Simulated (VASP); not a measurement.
# Zn in VASP: single point with PBE

Aim: the single point of Zn with PBE.

Everything below comes from runs of VASP 6.6.1. Logs are shortened: lines on timing, memory, paths and dates and some standing lists are left out, and cuts for length are marked.

## Step 1: The cell of the first run

The cell holds a sublattice, 1 atom: a = 3.817 Å, b = 3.817 Å, c = 7.066 Å, α = 98.36°, β = 98.36°, γ = 68.22°.

## Step 2: Single point, PBE

INCAR

```
SYSTEM = Zn
  ALGO = Normal
  EDIFF = 1E-6
  ENCUT = 400
  GGA = PE
  GGA_COMPAT = .FALSE.
  ISIF = 2
  ISMEAR = 0
  LASPH = .TRUE.
  LCHARG = .FALSE.
  LREAL = .FALSE.
  LWAVE = .FALSE.
  NBANDS = 12
  NELM = 120
  PREC = Accurate
  SIGMA = 0.1
```

KPOINTS

```
k-points
0
G
  8 8 4
  0 0 0
```

POSCAR

```
Zn
1.0
    3.1604698777     -2.1405319500      0.0000000000
    3.1604698777      2.1405319500      0.0000000000
   -1.2406701804      0.0000000000      6.9558432287
Zn
1
Direct
    0.0000000000      0.0000000000      0.0000000000
```

Potentials or basis: VASP PAW PBE potentials, release 64 (Zn).

Command:

```sh
cat potpaw_PBE.64/Zn/POTCAR > POTCAR
mpirun -np 1 vasp_std > vasp.out
```

OUTCAR:

```text
SYSTEM = Zn
   EDIFF = 1E-6
   ENCUT = 400
   GGA = PE
   ISIF = 2
   ISMEAR = 0
   LASPH = .TRUE.
   LREAL = .FALSE.
   NELM = 120
   PREC = Accurate

 ion  position               nearest neighbor table
   1  0.000  0.000  0.000-

  LATTYP: Found a base centered monoclinic cell.
 ALAT       =     6.3209397554
 B/A-ratio  =     0.6772828196
 C/A-ratio  =     1.1178119876
 COS(beta)  =    -0.1755924871

  Lattice vectors:

 A1 = (   3.1604698777,  -2.1405319500,   0.0000000000)
 A2 = (   3.1604698777,   2.1405319500,   0.0000000000)
 A3 = (  -1.2406701804,   0.0000000000,   6.9558432287)

Analysis of symmetry for initial positions (statically):
=====================================================================
 Subroutine PRICEL returns:
 Original cell was already a primitive cell.

 Routine SETGRP: Setting up the symmetry group for a
 base centered monoclinic supercell.

 Subroutine GETGRP returns: Found  4 space group operations
 (whereof  4 operations were pure point group operations)
 out of a pool of  4 trial point group operations.

The static configuration has the point symmetry C_2h.

Analysis of symmetry for dynamics (positions and initial velocities):
=====================================================================
 Subroutine PRICEL returns:
 Original cell was already a primitive cell.

 Routine SETGRP: Setting up the symmetry group for a
 base centered monoclinic supercell.

 Subroutine GETGRP returns: Found  4 space group operations
 (whereof  4 operations were pure point group operations)
 out of a pool of  4 trial point group operations.

The dynamic configuration has the point symmetry C_2h.

 Subroutine INISYM returns: Found  4 space group operations
 (whereof  4 operations are pure point group operations),
 and found     1 'primitive' translations

----------------------------------------------------------------------------------------

                                     Primitive cell

  volume of cell :      94.1138

  direct lattice vectors                    reciprocal lattice vectors
     3.160469878 -2.140531950  0.000000000     0.158204324 -0.233586796  0.028217914
     3.160469878  2.140531950  0.000000000     0.158204324  0.233586796  0.028217914
    -1.240670180  0.000000000  6.955843229     0.000000000  0.000000000  0.143764022

  length of vectors
     3.817125473  3.817125473  7.065622232     0.283527159  0.283527159  0.143764022

  position of ions in fractional coordinates (direct lattice)
     0.000000000  0.000000000  0.000000000

  ion indices of the primitive-cell ions
   primitive index   ion index
                 1           1

----------------------------------------------------------------------------------------

 KPOINTS: k-points

Automatic generation of k-mesh.
 Grid dimensions read from file:
 generate k-points for:    8    8    4

 Generating k-lattice:

  Cartesian coordinates                     Fractional coordinates (reciprocal lattice)
     0.019775540 -0.029198350  0.003527239     0.125000000  0.000000000 -0.000000000
     0.019775540  0.029198350  0.003527239     0.000000000  0.125000000 -0.000000000
     0.000000000  0.000000000  0.035941006     0.000000000  0.000000000  0.250000000

  Length of vectors
     0.035440895  0.035440895  0.035941006

  Shift w.r.t. Gamma in fractional coordinates (k-lattice)
     0.000000000  0.000000000  0.000000000

 Subroutine IBZKPT returns following result:
 ===========================================

 Found     78 irreducible k-points:

 Following reciprocal coordinates:
            Coordinates               Weight
  0.000000  0.000000  0.000000      1.000000
  0.125000  0.000000  0.000000      4.000000
  0.250000  0.000000  0.000000      4.000000
  0.375000  0.000000  0.000000      4.000000
  0.500000  0.000000  0.000000      2.000000
  0.125000  0.125000  0.000000      2.000000
[... 16 lines left out ...]
  0.125000  0.000000  0.250000      4.000000
  0.250000  0.000000  0.250000      4.000000
 [... further k-points ...]
   k-points           NKPTS =     78   k-points in BZ     NKDIM =     78   number of bands    NBANDS=     12
   number of dos      NEDOS =    301   number of ions     NIONS =      1
   total plane-waves  NPLWV =  37632
   dimension x,y,z NGX =    28 NGY =   28 NGZ =   48
   dimension x,y,z NGXF=    56 NGYF=   56 NGZF=   96
   ions per type =               1
   NGX,Y,Z   is equivalent  to a cutoff of  12.19, 12.19, 11.29 a.u.
   NGXF,Y,Z  is equivalent  to a cutoff of  24.39, 24.39, 22.59 a.u.
 SYSTEM =  Zn
   PREC   = accura    normal or accurate (medium, high low for compatibility)
   ISTART =      0    job   : 0-new  1-cont  2-samecut
   ICHARG =      2    charge: 1-file 2-atom 10-const
   ISPIN  =      1    spin polarized calculation?
   LNONCOLLINEAR =      F non collinear calculations
   LSORBIT =      F    spin-orbit coupling
   LASPH  =      T    aspherical Exc in radial PAW
   ENCUT  =  400.0 eV  29.40 Ry    5.42 a.u.   6.22  6.22 11.52*2*pi/ulx,y,z
   NELM   =    120;   NELMIN=  2; NELMDL= -5     # of ELM steps
   EDIFF  = 0.1E-05   stopping-criterion for ELM
   LREAL  =      F    real-space projection
   EDIFFG = 0.1E-04   stopping-criterion for IOM
   NSW    =      0    number of steps for IOM
   IBRION =     -1    ionic relax: 0-MD 1-quasi-New 2-CG
   NFREE  =      0    steps in history (QN), initial steepest desc. (CG)
   ISIF   =      2    stress and relaxation
   ISYM   =      2    0-nonsym 1-usesym 2-fastsym
   POTIM  = 0.5000    time-step for ionic-motion
   TEBEG  =    0.0;   TEEND  =   0.0 temperature during run
   PSTRESS=    0.0 pullay stress
   NELECT =      12.0000    total number of electrons
   NUPDOWN=      -1.0000    fix difference up-down
   EMIN   =  10.00;   EMAX   =-10.00  energy-range for DOS
   EFERMI =   0.00;   METHOD = LEGACY
   ISMEAR =     0;   SIGMA  =   0.10  broadening in eV -4-tet -1-fermi 0-gaus
   EFERMI_NEDOS =   21; number of points for ismear=-14 and -15
   IALGO  =     38    algorithm
   IMIX   =      4    mixing-type and parameters
     AMIX     =   0.40;   BMIX     =  1.00
     AMIX_MAG =   1.60;   BMIX_MAG =  1.00
  volume/ion in A,a.u.               =      94.11       635.11
  Fermi-wavevector in a.u.,A,eV,Ry     =   0.823982  1.557099  9.237617  0.678946
  Thomas-Fermi vector in A             =   1.935587
   LORBIT       =      0    0 simple, 1 ext, 2 COOP (PROOUT), +10 PAW based schemes
   GGA     = PE    functional components
   LHFCALC =     F    Hartree Fock is set to
   AEXX    =    0.0000 exact exchange contribution
   IVDW    =     0    specifies the selected vdW correction
   LEPSILON=     F    determine dielectric tensor
   LRPA    =     F    only Hartree local field effects (RPA)
 non-spin polarized calculation
 Gauss-broadening in eV      SIGMA  =   0.10
  energy-cutoff  :      400.00
  volume of cell :       94.11
 maximum number of plane-waves:      1722
 NGX is ok and might be reduce to    28
   NGX = 13   NGY = 13   NGZ = 23

 number of electron      12.0000027 magnetization

 Free energy of the ion-electron system (eV)
  ---------------------------------------------------
  ext. energy  EPLUGINS =         0.00000000
  ---------------------------------------------------
  free energy    TOTEN  =        -0.11797741 eV

  energy without entropy =       -0.11797741  energy(sigma->0) =       -0.11797741

 E-fermi :  -3.2241     XC(G=0):  -4.1537

 val. band max:       -3.6973630568   @ k =   0.5000   0.5000   0.5000
 cond. band min:      -1.7626654739   @ k =   0.5000   0.0000   0.0000
 fundamental gap:      1.9346975829
 Fermi energy:        -3.2240755312

 k-point     1 :       0.0000    0.0000    0.0000
  band No.  band energies     occupation
      1      -9.0505      2.00000
      2      -9.0457      2.00000
      3      -8.9936      2.00000
      4      -8.9889      2.00000
      5      -8.9834      2.00000
      6      -6.2989      2.00000
      7      -0.9297      0.00000
      8       0.8809      0.00000
      9       4.2318      0.00000
     10       5.0063      0.00000
     11       7.3928      0.00000
     12       8.0227      0.00000

 k-point     2 :       0.1250    0.0000    0.0000
  band No.  band energies     occupation
      1      -9.0485      2.00000
      2      -9.0361      2.00000
      3      -8.9978      2.00000
      4      -8.9876      2.00000
      5      -8.9859      2.00000
      6      -6.1350      2.00000
      7      -0.7602      0.00000
      8       1.0651      0.00000
      9       2.9910      0.00000
     10       4.5369      0.00000
     11       7.6684      0.00000
     12       7.8959      0.00000

 k-point     3 :       0.2500    0.0000    0.0000
  band No.  band energies     occupation
      1      -9.0511      2.00000
      2      -9.0122      2.00000
      3      -9.0109      2.00000
      4      -8.9888      2.00000
      5      -8.9794      2.00000
      6      -5.6532      2.00000
      7      -0.2706      0.00000
      8       0.8204      0.00000
      9       1.7234      0.00000
     10       4.1153      0.00000
     11       6.0148      0.00000
     12       7.2508      0.00000
[... 286 lines left out ...]
 k-point    23 :       0.1250    0.0000    0.2500
  band No.  band energies     occupation
      1      -9.0484      2.00000
      2      -9.0361      2.00000
      3      -8.9977      2.00000
      4      -8.9876      2.00000
      5      -8.9860      2.00000
      6      -6.1187      2.00000
      7      -1.1820      0.00000
      8       2.0919      0.00000
      9       2.9923      0.00000
     10       4.5422      0.00000
     11       5.9391      0.00000
     12       7.9191      0.00000

 k-point    24 :       0.2500    0.0000    0.2500
  band No.  band energies     occupation
      1      -9.0511      2.00000
      2      -9.0121      2.00000
      3      -9.0109      2.00000
      4      -8.9888      2.00000
      5      -8.9794      2.00000
      6      -5.6363      2.00000
      7      -0.6987      0.00000
      8       0.8596      0.00000
      9       2.7887      0.00000
     10       4.1208      0.00000
     11       5.7387      0.00000
     12       6.9640      0.00000

 [... further k-points ...]
[... 5 lines left out ...]
  --------------------------------------------------------------------------------------
  -------------------------------------------------------------------------------------
  Total       -0.3449474     -0.3551819     -0.0685773      0.0000000      0.0000000      0.0001228
  in kB       -5.8723276     -6.0465591     -1.1674489      0.0000000      0.0000000      0.0020897
  external PRESSURE =      -4.3621119 kB  Pullay stress =       0.0000000 kB

 VOLUME and BASIS-vectors are now :
 -----------------------------------------------------------------------------
  energy-cutoff  :      400.00
  volume of cell :       94.11
      direct lattice vectors                 reciprocal lattice vectors
     3.160469878 -2.140531950  0.000000000     0.158204324 -0.233586796  0.028217914
     3.160469878  2.140531950  0.000000000     0.158204324  0.233586796  0.028217914
    -1.240670180  0.000000000  6.955843229     0.000000000  0.000000000  0.143764022

 POSITION                                       TOTAL-FORCE (eV/Angst)
 -----------------------------------------------------------------------------------
      0.00000      0.00000      0.00000         0.000000     -0.000000      0.000000
 -----------------------------------------------------------------------------------
    total drift:                               -0.000000      0.000000     -0.000000

  FREE ENERGIE OF THE ION-ELECTRON SYSTEM (eV)
  ---------------------------------------------------
  free  energy   TOTEN  =        -0.1179774122 eV

  energy  without entropy=       -0.1179774122  energy(sigma->0) =       -0.11797741
```

Run time: 19 s. Hardware: 1 thread of Intel Xeon 6975P-C (Granite Rapids), shared host; peak memory 0.2 GiB.

Results:

| Quantity | Value |
| --- | --- |
| Free energy | -0.1180 eV |
| Pressure | -0.4 GPa |
| Band gap on the k mesh | 1.93 eV, indirect (least direct gap 2.29 eV) |
